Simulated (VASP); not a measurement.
# Si3Cl2 (P3m1) in VASP: relaxation of cell and atoms with PBE

Aim: the relaxation of cell and atoms of Si3Cl2 with PBE.

Everything below comes from runs of VASP 6.6.1. Logs are shortened: lines on timing, memory, paths and dates and some standing lists are left out, and cuts for length are marked.

## (1) The cell of the first run

It takes space group P3m1 (No. 156, trigonal). The conventional cell has a = 5.032 Å, b = 5.032 Å, c = 5.537 Å, α = 90.00°, β = 90.00°, γ = 120.00°. Si (site symmetry m) has 3 Cl at 1.78 to 2.70 Å and 4 Si at 2.48 to 2.55 Å within 2.7 Å. Within 3.6 Å of Cl (site symmetry 3m) lie 6 Si at 2.70 Å and 3 Cl at 3.55 Å. Cl (site symmetry 3m) has 3 Si at 1.78 Å within 2.4 Å.

The cell was generated, and may not be a known phase.

## (2) Relaxation of cell and atoms, PBE

The input, INCAR:

```
SYSTEM = Si3Cl2
PREC = Accurate
ENCUT = 500
EDIFF = 1E-7
ISMEAR = 0
SIGMA = 0.2
LREAL = .False.
LASPH = .True.
NELM = 120
ALGO = Normal
ISIF = 3
LWAVE = .False.
LCHARG = .False.
GGA = PE
IBRION = 2
NSW = 36
EDIFFG = -0.08
GGA_COMPAT = .False.
NELMIN = 4
```

The input, KPOINTS:

```
regular mesh
0
Gamma
  4 4 3
  0 0 0
```

The input, POSCAR:

```
Si3Cl2
1.0
    5.0323921300      0.0000000000      0.0000000000
   -2.5161960600      4.3581794200      0.0000000000
    0.0000000000      0.0000000000      5.5368350200
Si Cl
3 2
Direct
    0.8357305400      0.1642694600      0.7718876400
    0.8357305400      0.6714610900      0.7718876400
    0.3285389100      0.1642694600      0.7718876400
    0.3333333300      0.6666666700      0.9481796400
    0.0000000000      0.0000000000      0.5807035500
```

Potentials or basis: VASP PAW PBE potentials, release 64 (Si, Cl).

Started as:

```sh
> cat potpaw_PBE.64/Si/POTCAR potpaw_PBE.64/Cl/POTCAR > POTCAR
> mpirun -np 1 vasp_std > vasp.out
```

OUTCAR:

```text
SYSTEM = Si3Cl2
   PREC = Accurate
   ENCUT = 500
   EDIFF = 1E-7
   ISMEAR = 0
   LREAL = .False.
   LASPH = .True.
   NELM = 120
   ISIF = 3
   GGA = PE
   IBRION = 2
   NSW = 36
   EDIFFG = -0.08
   NELMIN = 4

 ion  position               nearest neighbor table
   1  0.836  0.164  0.772-   5 1.78   2 2.48   3 2.48   2 2.55   3 2.55   4 2.70   4 2.70
   2  0.836  0.671  0.772-   5 1.78   1 2.48   3 2.48   1 2.55   3 2.55   4 2.70   4 2.70
   3  0.329  0.164  0.772-   5 1.78   2 2.48   1 2.48   2 2.55   1 2.55   4 2.70   4 2.70
   4  0.333  0.667  0.948-   3 2.70   3 2.70   1 2.70   1 2.70   2 2.70   2 2.70
   5  0.000  0.000  0.581-   2 1.78   3 1.78   1 1.78

  LATTYP: Found a hexagonal cell.
 ALAT       =     5.0323921300
 C/A-ratio  =     1.1002391859

  Lattice vectors:

 A1 = (   5.0323921300,   0.0000000000,   0.0000000000)
 A2 = (  -2.5161960600,   4.3581794200,   0.0000000000)
 A3 = (   0.0000000000,   0.0000000000,   5.5368350200)

Analysis of symmetry for initial positions (statically):
=====================================================================
 Subroutine PRICEL returns:
 Original cell was already a primitive cell.

 Routine SETGRP: Setting up the symmetry group for a
 hexagonal supercell.

 Subroutine GETGRP returns: Found  6 space group operations
 (whereof  6 operations were pure point group operations)
 out of a pool of 24 trial point group operations.

The static configuration has the point symmetry C_3v.

Analysis of symmetry for dynamics (positions and initial velocities):
=====================================================================
 Subroutine PRICEL returns:
 Original cell was already a primitive cell.

 Routine SETGRP: Setting up the symmetry group for a
 hexagonal supercell.

 Subroutine GETGRP returns: Found  6 space group operations
 (whereof  6 operations were pure point group operations)
 out of a pool of 24 trial point group operations.

The dynamic configuration has the point symmetry C_3v.

 Subroutine INISYM returns: Found  6 space group operations
 (whereof  6 operations are pure point group operations),
 and found     1 'primitive' translations

----------------------------------------------------------------------------------------

                                     Primitive cell

  volume of cell :     121.4342

  direct lattice vectors                    reciprocal lattice vectors
     5.032392130  0.000000000  0.000000000     0.198712655  0.114726805  0.000000000
    -2.516196060  4.358179420  0.000000000     0.000000000  0.229453610  0.000000000
     0.000000000  0.000000000  5.536835020     0.000000000  0.000000000  0.180608596

  length of vectors
     5.032392130  5.032392122  5.536835020     0.229453609  0.229453610  0.180608596

  position of ions in fractional coordinates (direct lattice)
     0.835730540  0.164269460  0.771887640
     0.835730540  0.671461090  0.771887640
     0.328538910  0.164269460  0.771887640
     0.333333330  0.666666670  0.948179640
     0.000000000  0.000000000  0.580703550

  ion indices of the primitive-cell ions
   primitive index   ion index
                 1           1
                 2           2
                 3           3
                 4           4
                 5           5

----------------------------------------------------------------------------------------

 KPOINTS: regular mesh

Automatic generation of k-mesh.
 Grid dimensions read from file:
 generate k-points for:    4    4    3

 Generating k-lattice:

  Cartesian coordinates                     Fractional coordinates (reciprocal lattice)
     0.049678164  0.028681701  0.000000000     0.250000000 -0.000000000  0.000000000
     0.000000000  0.057363402  0.000000000     0.000000000  0.250000000  0.000000000
     0.000000000  0.000000000  0.060202865     0.000000000  0.000000000  0.333333333

  Length of vectors
     0.057363402  0.057363402  0.060202865

  Shift w.r.t. Gamma in fractional coordinates (k-lattice)
     0.000000000  0.000000000  0.000000000

 Subroutine IBZKPT returns following result:
 ===========================================

 Found      9 irreducible k-points:

 Following reciprocal coordinates:
            Coordinates               Weight
  0.000000  0.000000  0.000000      1.000000
  0.250000  0.000000  0.000000      6.000000
  0.500000  0.000000  0.000000      3.000000
  0.250000  0.250000  0.000000      6.000000
  0.000000  0.000000  0.333333      2.000000
  0.250000  0.000000  0.333333      6.000000
  0.000000  0.250000  0.333333      6.000000
  0.500000  0.000000  0.333333      6.000000
  0.250000  0.250000  0.333333     12.000000
   k-points           NKPTS =      9   k-points in BZ     NKDIM =      9   number of bands    NBANDS=     17
   number of dos      NEDOS =    301   number of ions     NIONS =      5
   total plane-waves  NPLWV =  64000
   dimension x,y,z NGX =    40 NGY =   40 NGZ =   40
   dimension x,y,z NGXF=    80 NGYF=   80 NGZF=   80
   ions per type =               3   2
   NGX,Y,Z   is equivalent  to a cutoff of  13.21, 13.21, 12.01 a.u.
   NGXF,Y,Z  is equivalent  to a cutoff of  26.43, 26.43, 24.02 a.u.
 SYSTEM =  Si3Cl2
   PREC   = accura    normal or accurate (medium, high low for compatibility)
   ISTART =      0    job   : 0-new  1-cont  2-samecut
   ICHARG =      2    charge: 1-file 2-atom 10-const
   ISPIN  =      1    spin polarized calculation?
   LNONCOLLINEAR =      F non collinear calculations
   LSORBIT =      F    spin-orbit coupling
   LASPH  =      T    aspherical Exc in radial PAW
   ENCUT  =  500.0 eV  36.75 Ry    6.06 a.u.   9.18  9.18 10.09*2*pi/ulx,y,z
   NELM   =    120;   NELMIN=  4; NELMDL= -5     # of ELM steps
   EDIFF  = 0.1E-06   stopping-criterion for ELM
   LREAL  =      F    real-space projection
   EDIFFG = -.8E-01   stopping-criterion for IOM
   NSW    =     36    number of steps for IOM
   IBRION =      2    ionic relax: 0-MD 1-quasi-New 2-CG
   NFREE  =      1    steps in history (QN), initial steepest desc. (CG)
   ISIF   =      3    stress and relaxation
   ISYM   =      2    0-nonsym 1-usesym 2-fastsym
   POTIM  = 0.5000    time-step for ionic-motion
   TEBEG  =    0.0;   TEEND  =   0.0 temperature during run
   PSTRESS=    0.0 pullay stress
   NELECT =      26.0000    total number of electrons
   NUPDOWN=      -1.0000    fix difference up-down
   EMIN   =  10.00;   EMAX   =-10.00  energy-range for DOS
   EFERMI =   0.00;   METHOD = LEGACY
   ISMEAR =     0;   SIGMA  =   0.20  broadening in eV -4-tet -1-fermi 0-gaus
   EFERMI_NEDOS =   21; number of points for ismear=-14 and -15
   IALGO  =     38    algorithm
   IMIX   =      4    mixing-type and parameters
     AMIX     =   0.40;   BMIX     =  1.00
     AMIX_MAG =   1.60;   BMIX_MAG =  1.00
  volume/ion in A,a.u.               =      24.29       163.90
  Fermi-wavevector in a.u.,A,eV,Ry     =   0.979382  1.850764 13.050567  0.959190
  Thomas-Fermi vector in A             =   2.110231
   LORBIT       =      0    0 simple, 1 ext, 2 COOP (PROOUT), +10 PAW based schemes
   GGA     = PE    functional components
   LHFCALC =     F    Hartree Fock is set to
   AEXX    =    0.0000 exact exchange contribution
   IVDW    =     0    specifies the selected vdW correction
   LEPSILON=     F    determine dielectric tensor
   LRPA    =     F    only Hartree local field effects (RPA)
 conjugate gradient relaxation of ions
 non-spin polarized calculation
 Gauss-broadening in eV      SIGMA  =   0.20
  energy-cutoff  :      500.00
  volume of cell :      121.43
 maximum number of plane-waves:      3094
 NGX is ok and might be reduce to    40
   NGX = 19   NGY = 19   NGZ = 21

--------------------------------------- Ionic step        1  -------------------------------------------

 number of electron      25.9999998 magnetization

 Free energy of the ion-electron system (eV)
  ---------------------------------------------------
  ext. energy  EPLUGINS =         0.00000000
  ---------------------------------------------------
  free energy    TOTEN  =        -7.22182530 eV

  energy without entropy =       -7.17108236  energy(sigma->0) =       -7.19645383

------------------------ aborting loop because EDIFF is reached ----------------------------------------

  FORCE on cell =-STRESS in cart. coord.  units (eV):
  Direction    XX          YY          ZZ          XY          YZ          ZX
  --------------------------------------------------------------------------------------
  -------------------------------------------------------------------------------------
  Total       27.0139183     27.0139182     26.4166038      0.0000000      0.0000000      0.0000000
  in kB      356.4158429    356.4158419    348.5350043      0.0000004      0.0000000      0.0000000
  external PRESSURE =     353.7888964 kB  Pullay stress =       0.0000000 kB
[... 98 lines left out ...]
  FREE ENERGIE OF THE ION-ELECTRON SYSTEM (eV)
  ---------------------------------------------------
  free  energy   TOTEN  =       -14.4585776503 eV

  energy  without entropy=      -14.3244547472  energy(sigma->0) =      -14.39151620

 E-fermi :  -1.7231     XC(G=0):  -6.0697

 val. band max:       -1.7578744530   @ k =   0.2500   0.2500   0.3333
 cond. band min:      -1.7104282666   @ k =   0.2500   0.2500   0.3333
 fundamental gap:      0.0474461864
 Fermi energy:        -1.7231334390

 k-point     1 :       0.0000    0.0000    0.0000
  band No.  band energies     occupation
      1     -15.6128      2.00000
      2     -13.9696      2.00000
      3     -11.9027      2.00000
      4      -6.5556      2.00000
      5      -6.5556      2.00000
      6      -4.4141      2.00000
[... 9 lines left out ...]
     16       1.1116      0.00000
     17       1.1116      0.00000
[... 143 lines left out ...]
      1     -15.5883      2.00000
      2     -13.9673      2.00000
      3     -11.9496      2.00000
      4      -7.1842      2.00000
      5      -6.5891      2.00000
      6      -4.4081      2.00000
[... 9 lines left out ...]
     16       0.7538      0.00000
     17       1.1072      0.00000

[... ionic steps 4 to 26 ...]

--------------------------------------- Ionic step       27  -------------------------------------------

 number of electron      26.0000000 magnetization

------------------------ aborting loop because EDIFF is reached ----------------------------------------

  FORCE on cell =-STRESS in cart. coord.  units (eV):
  Direction    XX          YY          ZZ          XY          YZ          ZX
  --------------------------------------------------------------------------------------
  -------------------------------------------------------------------------------------
  Total       -0.4146572     -0.4146572      0.3770577     -0.0000000      0.0000000     -0.0000000
  in kB       -5.1429959     -5.1429959      4.6766493     -0.0000000      0.0000000     -0.0000000
  external PRESSURE =      -1.8697808 kB  Pullay stress =       0.0000000 kB
[... 63 lines left out ...]
  energy  without entropy=      -17.4499057116  energy(sigma->0) =      -17.45698356

--------------------------------------- Ionic step       29  -------------------------------------------

 number of electron      26.0000000 magnetization

 Free energy of the ion-electron system (eV)
  ---------------------------------------------------
  ext. energy  EPLUGINS =         0.00000000
  ---------------------------------------------------
  free energy    TOTEN  =       -17.47078622 eV

  energy without entropy =      -17.45525772  energy(sigma->0) =      -17.46302197

 E-fermi :   3.3534     XC(G=0):  -8.2734

 val. band max:        3.0687393373   @ k =   0.2500   0.0000   0.0000
 cond. band min:       3.5365708045   @ k =   0.5000   0.0000   0.3333
 fundamental gap:      0.4678314671
 Fermi energy:         3.3534170247

 k-point     1 :       0.0000    0.0000    0.0000
  band No.  band energies     occupation
      1     -13.6665      2.00000
      2     -12.0954      2.00000
      3      -6.2976      2.00000
      4      -3.5482      2.00000
      5      -3.5482      2.00000
      6      -2.1815      2.00000
[... 9 lines left out ...]
     16       5.6443      0.00000
     17       5.6443      0.00000
[... 190 lines left out ...]
  FREE ENERGIE OF THE ION-ELECTRON SYSTEM (eV)
  ---------------------------------------------------
  free  energy   TOTEN  =       -17.4707862191 eV

  energy  without entropy=      -17.4552577166  energy(sigma->0) =      -17.46302197

 reached required accuracy - stopping structural energy minimisation
```

Wall time 7.7 min (1 thread of Intel Xeon 8481C, shared host); peak memory 0.24 GiB.

Results:

| Property | Result |
| --- | --- |
| Free energy | -17.4708 eV |
| Relaxed volume | 25.47 Å³/atom |
| Relaxed cell | a = 5.384 Å, b = 5.384 Å, c = 5.074 Å, α = 90.00°, β = 90.00°, γ = 120.00° |
| Space group after relaxing (to 0.1 Å) | P3m1 (No. 156) |
| Energy gained by relaxing | 2049.8 meV/atom |
| Ionic steps | 29 |
| Pressure after relaxing | 0.3 GPa |
| Largest force after relaxing | 0.078 eV/Å |
| Band gap on the k mesh | zero (bands 13 and 14 overlap by 0.02 eV) |

Forces on the atoms (eV/Å):
```
Si   0.018 -0.010  0.023
Si   0.000  0.020  0.023
Si  -0.018 -0.010  0.023
Cl   0.000  0.000 -0.078
Cl   0.000  0.000  0.007
```

Stress tensor (GPa, compression positive):
```
0.16 0.00 0.00
0.00 0.16 0.00
0.00 0.00 0.46
```

Step by step:
```tsv
step	energy change (eV)	largest force (eV/Å)	pressure (GPa)	volume (Å³)
1	0.0000	24.8079	35.38	121.43
2	-6.9718	2.8678	-0.32	242.17
3	-7.2368	2.5089	-0.77	233.56
4	-7.5048	2.2103	-1.22	225.32
5	-9.6810	0.9028	-2.16	168.06
6	-9.4805	2.7779	3.23	143.49
7	-9.8441	0.6872	-1.16	159.74
8	-9.8644	0.6713	-0.37	155.37
9	-9.8655	0.5853	-0.52	156.13
10	-9.9431	0.4420	-0.44	154.31
11	-10.0352	0.1914	0.05	149.77
12	-10.0355	0.1770	0.10	149.44
13	-10.0417	0.1941	-0.07	149.80
14	-10.0539	0.2325	-0.55	150.90
15	-10.0502	0.4059	-1.43	153.05
16	-10.0569	0.2579	-0.90	151.74
17	-10.0590	0.2601	-0.90	151.58
18	-10.0651	0.2660	-0.88	151.10
19	-10.0770	0.2752	-0.85	150.12
20	-10.0983	0.2859	-0.80	148.16
21	-10.1316	0.3555	-0.71	144.16
22	-10.1597	0.7122	-0.43	135.87
23	-10.1585	0.5716	-0.55	138.93
24	-10.1876	0.4474	-0.59	136.58
25	-10.2213	0.2091	-0.59	131.11
26	-10.2214	0.1900	-0.58	130.60
27	-10.2337	0.1867	-0.19	129.18
28	-10.2422	0.1769	0.54	126.74
29	-10.2490	0.0778	0.26	127.37
```

Final structure:
```
Si Cl
1.0
     5.38361    0.00000    0.00000
    -2.69180    4.66234    0.00000
     0.00000    0.00000    5.07439
Si Cl
3 2
Direct
  0.81768 0.18232 0.86164
  0.81768 0.63535 0.86164
  0.36465 0.18232 0.86164
  0.33333 0.66667 0.82485
  0.00000 0.00000 0.43479
```

Caveat: the k points lie up to 0.41 Å⁻¹ apart in the final cell; the relaxation stopped at a loose force limit of 0.08 eV/Å, so its end isn't a converged minimum.

The gap in the log of VASP goes by the Fermi energy; the results here count the filled bands.